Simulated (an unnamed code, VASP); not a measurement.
## Mg2AsCl: VASP beside the unnamed code

INCAR

```
ALGO = Normal ; EDIFF = 1E-7
ENCUT = 520 ; GGA = PE
ISIF = 2 ; ISMEAR = 0
LASPH = T ; LCHARG = F
LREAL = F ; LWAVE = F
NBANDS = 16 ; NELM = 60
PREC = Accurate ; SIGMA = 0.02
```

KPOINTS

```
k-points
0
Gamma
  9 9 9
```

POSCAR

```
Mg2AsCl
1.0
    1.7039436757      0.9837723398      6.1594148973
   -1.7039436757      0.9837723398      6.1594148973
    0.0000000000     -1.9675446797      6.1594148973
Mg As Cl
2 1 1
Direct
    0.2228150000      0.2228150000      0.2228150000
    0.7771850000      0.7771850000      0.7771850000
    0.5000000000      0.5000000000      0.5000000000
    0.0000000000      0.0000000000      0.0000000000
```

Input for the unnamed code:

```yaml
crystal:
  lattice:
    - [1.7039436757, 0.9837723398, 6.1594148973]
    - [-1.7039436757, 0.9837723398, 6.1594148973]
    - [0.0, -1.9675446797, 6.1594148973]
  atoms:
    - { symbol: Mg, position: [0.222815, 0.222815, 0.222815] }
    - { symbol: Mg, position: [0.777185, 0.777185, 0.777185] }
    - { symbol: As, position: [0.5, 0.5, 0.5] }
    - { symbol: Cl, position: [0.0, 0.0, 0.0] }
basis:
  ecutwfc: 420
kpoints:
  mp_grid: { grid: [9, 9, 9] }
hamiltonian:
  xc: pbe
scf:
  occupations: { method: gaussian, width: 0.02 }
output:
  forces: true
  stress: true
  eigenvalues: true
```

Alike in both runs: task single point; functional PBE; k mesh 9 × 9 × 9; occupations gaussian, width 0.02 eV; no spin polarisation.

```csv
,VASP,unnamed code
version,VASP 6.6.1,unnamed code
potentials or method,"VASP PAW PBE potentials, release 64 (Mg, As, Cl)","scalar-relativistic, plane waves, PAW"
plane-wave cutoff (eV),520,420
valence electrons in the cell,16,42
```

```tsv
	VASP	unnamed code	unnamed code less VASP
gap on the k mesh at the Fermi level (eV)	1.14	1.18	+0.043
least direct gap on the mesh (eV)	1.88	1.93	+0.042
pressure (GPa)	48.0	47.5	-0.54
traceless stress, the component that is largest in VASP (GPa)	-19.45	-19.20	+0.252
rms of the force components (eV/Å)	2.138	2.109	-0.0295
```

Atom by atom the forces differ by 0.030 eV/Å (rms over components). Both programs put the cell under a high pressure, so it lies far from rest at this level. VASP's potentials hold 16 valence electrons a cell and the unnamed code's 42, so a difference there can come from the potentials and not from the codes.

Time and hardware:

|  | VASP | unnamed code |
| --- | --- | --- |
| wall time | not given | 13 s |
| run on | 1 core | 1 thread |
| processor | Intel Xeon Platinum 8488C (Sapphire Rapids) | not recorded |
| launch command | `mpirun -np 1 vasp_std > vasp.out` | `dft run input.yaml --threads 1 --pin off --max-ram 1331MiB --backend cpu --events-out ev --progress --plain --runs-dir out` |

Each run was timed once on a shared host, so it is rough. A time includes anything else that the run computed. The unnamed code was a development build. These times show the scale of the cost.
